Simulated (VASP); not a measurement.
# Ta3Si3N (P4/mmm) in VASP: further runs

Ta3Si3N is run at these levels: PBE; tasks: single point, relaxation of cell and atoms.

All numbers are computed with VASP 6.6.1; they aren't measurements. Logs are shortened: lines on timing, memory, paths and dates and some standing lists are left out, and cuts for length are marked.

### 1 The cell of the first run

Symmetry: P4/mmm, No. 123, tetragonal system. The conventional cell has a = 3.522 Å, b = 3.522 Å, c = 9.750 Å, α = 90.00°, β = 90.00°, γ = 90.00°. Within 3.2 Å of Ta (site symmetry 4mm) lie 5 Si at 2.39 to 2.62 Å. Within 3.3 Å of Ta (site symmetry 4/mmm) lie 6 Si at 2.49 to 3.19 Å. Si (site symmetry 4mm) has 1 N at 1.69 Å within 2.2 Å. Si (site symmetry 4/mmm) has 6 Ta at 2.39 to 2.49 Å within 3.2 Å. Within 2.2 Å of N (site symmetry 4/mmm) lie 2 Si at 1.69 Å.

The cell was generated, and may not be a known phase.

### 2 Single point, PBE

INCAR reads:

```
SYSTEM = Ta3Si3N
PREC = Accurate
ENCUT = 600
EDIFF = 1E-6
ISMEAR = 0
SIGMA = 0.15
LREAL = .False.
LASPH = .True.
NELM = 120
ALGO = Normal
ISIF = 2
LWAVE = .False.
LCHARG = .False.
GGA = PE
NBANDS = 34
GGA_COMPAT = .False.
```

KPOINTS reads:

```
regular mesh
0
Gamma
  3 3 2
  0 0 0
```

POSCAR reads:

```
Ta3Si3N
1.0
    3.5223816016      0.0000000000      0.0000000000
    0.0000000000      3.5223816016      0.0000000000
    0.0000000000      0.0000000000      9.7501730600
Ta Si N
3 3 1
Direct
    0.5000000000      0.5000000000      0.2446382441
    0.5000000000      0.5000000000      0.7553617559
    0.0000000000      0.0000000000      0.0000000000
    0.0000000000      0.0000000000      0.3267607081
    0.0000000000      0.0000000000      0.6732392919
    0.5000000000      0.5000000000      0.0000000000
    0.0000000000      0.0000000000      0.5000000000
```

Potentials or basis: VASP PAW PBE potentials, release 64 (Ta_pv, Si, N).

Run with:

```console
cat potpaw_PBE.64/Ta_pv/POTCAR potpaw_PBE.64/Si/POTCAR potpaw_PBE.64/N/POTCAR > POTCAR
mpirun -np 1 vasp_std > vasp.out
```

OUTCAR:

```text
SYSTEM = Ta3Si3N
   PREC = Accurate
   ENCUT = 600
   EDIFF = 1E-6
   ISMEAR = 0
   LREAL = .False.
   LASPH = .True.
   NELM = 120
   ISIF = 2
   GGA = PE

 ion  position               nearest neighbor table
   1  0.500  0.500  0.245-   6 2.39   4 2.62   4 2.62   4 2.62   4 2.62   3 3.45   3 3.45   3 3.45
                             3 3.45
   2  0.500  0.500  0.755-   6 2.39   5 2.62   5 2.62   5 2.62   5 2.62   3 3.45   3 3.45   3 3.45
                             3 3.45
   3  0.000  0.000  0.000-   6 2.49   6 2.49   6 2.49   6 2.49   4 3.19   5 3.19   2 3.45   2 3.45
                             1 3.45   2 3.45   1 3.45   1 3.45   2 3.45   1 3.45
   4  0.000  0.000  0.327-   7 1.69   1 2.62   1 2.62   1 2.62   1 2.62   3 3.19
   5  0.000  0.000  0.673-   7 1.69   2 2.62   2 2.62   2 2.62   2 2.62   3 3.19
   6  0.500  0.500  0.000-   1 2.39   2 2.39   3 2.49   3 2.49   3 2.49   3 2.49
   7  0.000  0.000  0.500-   4 1.69   5 1.69

  LATTYP: Found a simple tetragonal cell.
 ALAT       =     3.5223816016
 C/A-ratio  =     2.7680626811

  Lattice vectors:

 A1 = (   3.5223816016,   0.0000000000,   0.0000000000)
 A2 = (   0.0000000000,   3.5223816016,   0.0000000000)
 A3 = (   0.0000000000,   0.0000000000,   9.7501730600)

Analysis of symmetry for initial positions (statically):
=====================================================================
 Subroutine PRICEL returns:
 Original cell was already a primitive cell.

 Routine SETGRP: Setting up the symmetry group for a
 simple tetragonal supercell.

 Subroutine GETGRP returns: Found 16 space group operations
 (whereof 16 operations were pure point group operations)
 out of a pool of 16 trial point group operations.

The static configuration has the point symmetry D_4h.

Analysis of symmetry for dynamics (positions and initial velocities):
=====================================================================
 Subroutine PRICEL returns:
 Original cell was already a primitive cell.

 Routine SETGRP: Setting up the symmetry group for a
 simple tetragonal supercell.

 Subroutine GETGRP returns: Found 16 space group operations
 (whereof 16 operations were pure point group operations)
 out of a pool of 16 trial point group operations.

The dynamic configuration has the point symmetry D_4h.

 Subroutine INISYM returns: Found 16 space group operations
 (whereof 16 operations are pure point group operations),
 and found     1 'primitive' translations

----------------------------------------------------------------------------------------
[... 89 lines left out ...]
   NFREE  =      0    steps in history (QN), initial steepest desc. (CG)
   ISIF   =      2    stress and relaxation
   ISYM   =      2    0-nonsym 1-usesym 2-fastsym
   POTIM  = 0.5000    time-step for ionic-motion
   TEBEG  =    0.0;   TEEND  =   0.0 temperature during run
   PSTRESS=    0.0 pullay stress
   NELECT =      50.0000    total number of electrons
   NUPDOWN=      -1.0000    fix difference up-down
   EMIN   =  10.00;   EMAX   =-10.00  energy-range for DOS
   EFERMI =   0.00;   METHOD = LEGACY
   ISMEAR =     0;   SIGMA  =   0.15  broadening in eV -4-tet -1-fermi 0-gaus
   EFERMI_NEDOS =   21; number of points for ismear=-14 and -15
   IALGO  =     38    algorithm
   IMIX   =      4    mixing-type and parameters
     AMIX     =   0.40;   BMIX     =  1.00
     AMIX_MAG =   1.60;   BMIX_MAG =  1.00
  volume/ion in A,a.u.               =      17.28       116.62
  Fermi-wavevector in a.u.,A,eV,Ry     =   1.219466  2.304457 20.233196  1.487098
  Thomas-Fermi vector in A             =   2.354717
   LORBIT       =      0    0 simple, 1 ext, 2 COOP (PROOUT), +10 PAW based schemes
   GGA     = PE    functional components
   LHFCALC =     F    Hartree Fock is set to
   AEXX    =    0.0000 exact exchange contribution
   IVDW    =     0    specifies the selected vdW correction
   LEPSILON=     F    determine dielectric tensor
   LRPA    =     F    only Hartree local field effects (RPA)
 non-spin polarized calculation
 Gauss-broadening in eV      SIGMA  =   0.15
  energy-cutoff  :      600.00
  volume of cell :      120.97
 maximum number of plane-waves:      4044
   NGX = 15   NGY = 15   NGZ = 39

 number of electron      49.9999997 magnetization

 Free energy of the ion-electron system (eV)
  ---------------------------------------------------
  ext. energy  EPLUGINS =         0.00000000
  ---------------------------------------------------
  free energy    TOTEN  =       -58.32190061 eV

  energy without entropy =      -58.24989116  energy(sigma->0) =      -58.28589588

 E-fermi :   5.6421     XC(G=0): -10.9934

 val. band max:        5.6241907457   @ k =   0.3333   0.3333   0.0000
 cond. band min:       5.6789653908   @ k =   0.3333   0.3333   0.5000
 fundamental gap:      0.0547746450
 Fermi energy:         5.6421035243

 k-point     1 :       0.0000    0.0000    0.0000
  band No.  band energies     occupation
      1     -29.1921      2.00000
      2     -29.1921      2.00000
      3     -29.1298      2.00000
      4     -28.8982      2.00000
      5     -28.8659      2.00000
      6     -28.5901      2.00000
[... 211 lines left out ...]
     33       9.1853      0.00000
     34       9.3215      0.00000

------------------------ aborting loop because EDIFF is reached ----------------------------------------

  FORCE on cell =-STRESS in cart. coord.  units (eV):
  Direction    XX          YY          ZZ          XY          YZ          ZX
  --------------------------------------------------------------------------------------
  -------------------------------------------------------------------------------------
  Total       -0.1191201     -0.1191201      0.2206413      0.0000000      0.0000000      0.0000000
  in kB       -1.5776489     -1.5776489      2.9222155      0.0000000      0.0000000      0.0000000
  external PRESSURE =      -0.0776941 kB  Pullay stress =       0.0000000 kB

 VOLUME and BASIS-vectors are now :
 -----------------------------------------------------------------------------
  energy-cutoff  :      600.00
  volume of cell :      120.97
      direct lattice vectors                 reciprocal lattice vectors
     3.522381602  0.000000000  0.000000000     0.283898826  0.000000000  0.000000000
     0.000000000  3.522381602  0.000000000     0.000000000  0.283898826  0.000000000
     0.000000000  0.000000000  9.750173060     0.000000000  0.000000000  0.102562282

 POSITION                                       TOTAL-FORCE (eV/Angst)
 -----------------------------------------------------------------------------------
      1.76119      1.76119      2.38527         0.000000     -0.000000      0.021885
      1.76119      1.76119      7.36491        -0.000000     -0.000000     -0.021885
      0.00000      0.00000      0.00000         0.000000      0.000000      0.000000
      0.00000      0.00000      3.18597         0.000000      0.000000     -0.014391
      0.00000      0.00000      6.56420         0.000000      0.000000      0.014391
      1.76119      1.76119      0.00000         0.000000      0.000000      0.000000
      0.00000      0.00000      4.87509         0.000000      0.000000      0.000000
 -----------------------------------------------------------------------------------
    total drift:                                0.000000      0.000000      0.000000

  FREE ENERGIE OF THE ION-ELECTRON SYSTEM (eV)
  ---------------------------------------------------
  free  energy   TOTEN  =       -58.3219006122 eV

  energy  without entropy=      -58.2498911568  energy(sigma->0) =      -58.28589588
```

OSZICAR:

```text
N       E                     dE             d eps       ncg     rms          rms(c)
DAV:   1     0.402348685468E+03    0.40235E+03   -0.27551E+04   408   0.155E+03
DAV:   2    -0.415145994596E+02   -0.44386E+03   -0.42880E+03   476   0.395E+02
DAV:   3    -0.647960392856E+02   -0.23281E+02   -0.22666E+02   528   0.804E+01
DAV:   4    -0.653910657434E+02   -0.59503E+00   -0.58896E+00   484   0.131E+01
DAV:   5    -0.654045533072E+02   -0.13488E-01   -0.13435E-01   492   0.184E+00    0.268E+01
DAV:   6    -0.605511237830E+02    0.48534E+01   -0.33643E+01   546   0.299E+01    0.151E+01
DAV:   7    -0.595509306864E+02    0.10002E+01   -0.21699E+01   554   0.160E+01    0.891E+00
DAV:   8    -0.584296343349E+02    0.11213E+01   -0.25456E+00   504   0.833E+00    0.337E+00
DAV:   9    -0.583361358218E+02    0.93499E-01   -0.11160E+00   488   0.460E+00    0.117E+00
DAV:  10    -0.583299873466E+02    0.61485E-02   -0.13281E-01   516   0.228E+00    0.908E-01
DAV:  11    -0.583264612791E+02    0.35261E-02   -0.46693E-02   516   0.108E+00    0.543E-01
DAV:  12    -0.583221711910E+02    0.42901E-02   -0.13361E-02   514   0.628E-01    0.162E-01
DAV:  13    -0.583220053102E+02    0.16588E-03   -0.20310E-03   544   0.236E-01    0.110E-01
DAV:  14    -0.583219006050E+02    0.10471E-03   -0.27708E-04   516   0.846E-02    0.256E-02
DAV:  15    -0.583219009153E+02   -0.31030E-06   -0.64227E-05   512   0.349E-02    0.119E-02
DAV:  16    -0.583219006122E+02    0.30304E-06   -0.26377E-06   368   0.796E-03
   1 F= -.58321901E+02 E0= -.58285896E+02  d E =-.720095E-01
```

Run time: 42 s. Hardware: 1 thread of Intel Xeon 8481C, shared host; peak memory 0.25 GiB.

What came out:

```yaml
Free_energy: -58.3219 eV
Pressure: 0.0 GPa
Largest_force: 0.022 eV/Å
Band_gap_on_the_k_mesh: zero (bands 25 and 26 overlap by 0.10 eV)
```

Forces on the atoms (eV/Å):
```
Ta   0.000  0.000  0.022
Ta   0.000  0.000 -0.022
Ta   0.000  0.000  0.000
Si   0.000  0.000 -0.014
Si   0.000  0.000  0.014
Si   0.000  0.000  0.000
N    0.000  0.000  0.000
```

Caveat: the k points lie up to 0.59 Å⁻¹ apart; spin-orbit coupling is left out, which moves the levels of the heavy elements.

### 3 Single point, PBE

This run uses another cell than the first one, of 14.08 Å³/atom.

INCAR reads:

```
SYSTEM = Ta3Si3N
ALGO = Normal ; EDIFF = 1E-6
ENCUT = 600 ; GGA = PE
GGA_COMPAT = .False. ; ISIF = 2
ISMEAR = 0 ; LASPH = .True.
LCHARG = .False. ; LREAL = .False.
LWAVE = .False. ; NBANDS = 34
NELM = 120 ; PREC = Accurate
SIGMA = 0.15
```

KPOINTS reads:

```
k-points
0
Gamma
  4 4 2
  0 0 0
```

POSCAR reads:

```
Ta3Si3N
1.0
    3.2350604680      0.0000000000      0.0000000000
    0.0000000000      3.2350604680      0.0000000000
    0.0000000000      0.0000000000      9.4187344161
Ta Si N
3 3 1
Direct
    0.0000000000      0.0000000000      0.7751822387
    0.0000000000      0.0000000000      0.2248177613
    0.5000000000      0.5000000000      0.0000000000
    0.5000000000      0.5000000000      0.3612788951
    0.5000000000      0.5000000000      0.6387211049
    0.0000000000      0.0000000000      0.5000000000
    0.0000000000      0.0000000000      0.0000000000
```

Potentials or basis: VASP PAW PBE potentials, release 64 (Ta_pv, Si, N).

Run with:

```console
cat potpaw_PBE.64/Ta_pv/POTCAR potpaw_PBE.64/Si/POTCAR potpaw_PBE.64/N/POTCAR > POTCAR
mpirun -np 1 vasp_std > vasp.out
```

Wall time 46 s (1 thread of Intel Xeon 8481C, shared host); peak memory 0.26 GiB.

It converged, with:

| Item | Value |
| --- | --- |
| Free energy | -62.2677 eV |
| Pressure | 0.3 GPa |
| Largest force | 0.020 eV/Å |
| Band gap on the k mesh | zero (bands 25 and 26 overlap by 1.12 eV) |

Forces in eV/Å, atoms in the order of the input:
```
Ta   0.000  0.000 -0.020
Ta   0.000  0.000  0.020
Ta   0.000  0.000  0.000
Si   0.000  0.000 -0.009
Si   0.000  0.000  0.009
Si   0.000  0.000  0.000
N    0.000  0.000  0.000
```

Stress tensor (GPa, compression positive):
```
 0.60  0.00  0.00
 0.00  0.60  0.00
 0.00  0.00 -0.25
```

Levels at points of the mesh, in eV from the Fermi level:
```tsv
k point	band 21	band 22	band 23	band 24	band 25	band 26	band 27	band 28
(0.00, 0.00, 0.00)	-1.85	-1.22	-0.69	-0.69	-0.67	-0.47	1.14	1.14
(0.50, 0.00, 0.00)	-1.52	-1.32	-1.12	-0.90	0.59	1.13	2.28	2.29
(0.50, 0.50, 0.00)	-4.26	-2.39	-2.39	-1.64	0.65	0.65	0.77	1.74
(0.00, 0.00, 0.50)	-2.10	-1.05	-0.05	0.25	0.25	0.28	0.28	0.57
(0.50, 0.00, 0.50)	-2.14	-1.30	-1.23	-0.59	0.24	1.34	1.68	1.83
(0.50, 0.50, 0.50)	-3.78	-2.74	-2.74	-2.63	-0.62	0.75	0.75	2.97
```

Caveat: the k points lie up to 0.49 Å⁻¹ apart, too coarse for converged energies and pressures of a metal; spin-orbit coupling is left out, which moves the levels of the heavy elements.

### 4 Relaxation of cell and atoms, PBE

This run uses another cell than the first one, of 14.16 Å³/atom.

INCAR reads:

```
PREC = Accurate
ENCUT = 600
EDIFF = 1E-7
ISMEAR = 0
SIGMA = 0.15
LREAL = False
LASPH = True
NELM = 120
ALGO = Normal
ISIF = 3
LWAVE = False
LCHARG = False
GGA = PE
IBRION = 2
NSW = 36
EDIFFG = -0.08
GGA_COMPAT = False
NELMIN = 4
```

KPOINTS reads:

```
regular mesh
0
Gamma
  3 3 2
```

POSCAR reads:

```
Ta3Si3N
1.0
    3.4987729900      0.0000000000      0.0000000000
    0.0000000000      3.4987729900      0.0000000000
    0.0000000000      0.0000000000      8.0964449200
Ta Si N
3 3 1
Direct
    0.5000000000      0.5000000000      0.2777999900
    0.5000000000      0.5000000000      0.7222000100
    0.0000000000      0.0000000000      0.0000000000
    0.0000000000      0.0000000000      0.3353999900
    0.0000000000      0.0000000000      0.6646000100
    0.5000000000      0.5000000000      0.0000000000
    0.0000000000      0.0000000000      0.5000000000
```

Run with:

```console
cat potpaw_PBE.64/Ta_pv/POTCAR potpaw_PBE.64/Si/POTCAR potpaw_PBE.64/N/POTCAR > POTCAR
mpirun -np 1 vasp_std > vasp.out
```

Run time: 12 min. Hardware: 1 thread of Intel Xeon 8481C, shared host; peak memory 0.25 GiB.

The run converged. Its results:

* Free energy: -58.3104 eV
* Relaxed volume: 17.25 Å³/atom
* Relaxed cell: a = 3.525 Å, b = 3.525 Å, c = 9.716 Å, α = 90.00°, β = 90.00°, γ = 90.00°
* Space group after relaxing (to 0.1 Å): P4/mmm (No. 123)
* Pressure after relaxing: 0.0 GPa
* Largest force after relaxing: 0.064 eV/Å
* Band gap on the k mesh: zero (bands 25 and 26 overlap by 0.12 eV)

Forces on the atoms (eV/Å):
```
Ta   0.000  0.000 -0.064
Ta   0.000  0.000  0.064
Ta   0.000  0.000  0.000
Si   0.000  0.000  0.056
Si   0.000  0.000 -0.056
Si   0.000  0.000  0.000
N    0.000  0.000  0.000
```

Final structure:
```
Ta Si N
1.0
     3.52516    0.00000    0.00000
     0.00000    3.52516    0.00000
     0.00000    0.00000    9.71617
Ta Si N
3 3 1
Direct
  0.50000 0.50000 0.24563
  0.50000 0.50000 0.75437
  0.00000 0.00000 0.00000
  0.00000 0.00000 0.32594
  0.00000 0.00000 0.67406
  0.50000 0.50000 0.00000
  0.00000 0.00000 0.50000
```

Levels at points of the mesh, in eV from the Fermi level:
```tsv
k point	band 23	band 24	band 25	band 26	band 27	band 28
(0.00, 0.00, 0.00)	-0.34	-0.14	-0.14	-0.07	0.30	0.89
(0.00, 0.00, 0.50)	-0.21	-0.16	-0.16	-0.07	0.26	0.70
```

Caveat: the k points lie up to 0.59 Å⁻¹ apart in the final cell; the volume moved by over 15 % at a fixed basis, so the end points are rough; spin-orbit coupling is left out, which moves the levels of the heavy elements; the relaxation stopped at a loose force limit of 0.08 eV/Å, so its end isn't a converged minimum.

### 5 The runs side by side

| task | cell | k mesh | gap on the mesh (eV) | pressure (GPa) | largest force (eV/Å) |
| --- | --- | --- | --- | --- | --- |
| single point | a = 3.522, b = 3.522, c = 9.750 Å, 7 atoms, atomic positions A | 3 × 3 × 2 | none | 0.0 | 0.02 |
| single point | a = 3.235, b = 3.235, c = 9.419 Å, 7 atoms, atomic positions B | 4 × 4 × 2 | none | 0.3 | 0.02 |
| relaxation of cell and atoms | relaxed from a = 3.499, b = 3.499, c = 8.096 Å, 7 atoms, atomic positions C | 3 × 3 × 2 | none | 0.0 | 0.06 |

Alike in all rows: level PBE; potentials or basis VASP PAW PBE potentials, release 64 (Ta_pv, Si, N); no spin polarisation; cutoff (eV) 600; smearing gaussian 0.15 eV.

Caveats: all runs use coarse meshes; spin-orbit coupling is left out, which moves the levels of the heavy elements; the volume moved by over 15 % at a fixed basis, so the end points are rough (at least some runs); the relaxation stopped at a loose force limit of 0.08 eV/Å, so its end isn't a converged minimum (at least some runs).

Total energies depend on the potentials used, so only differences within one code and one set of settings carry meaning.

The gap in the log of VASP goes by the Fermi energy; the results here count the filled bands.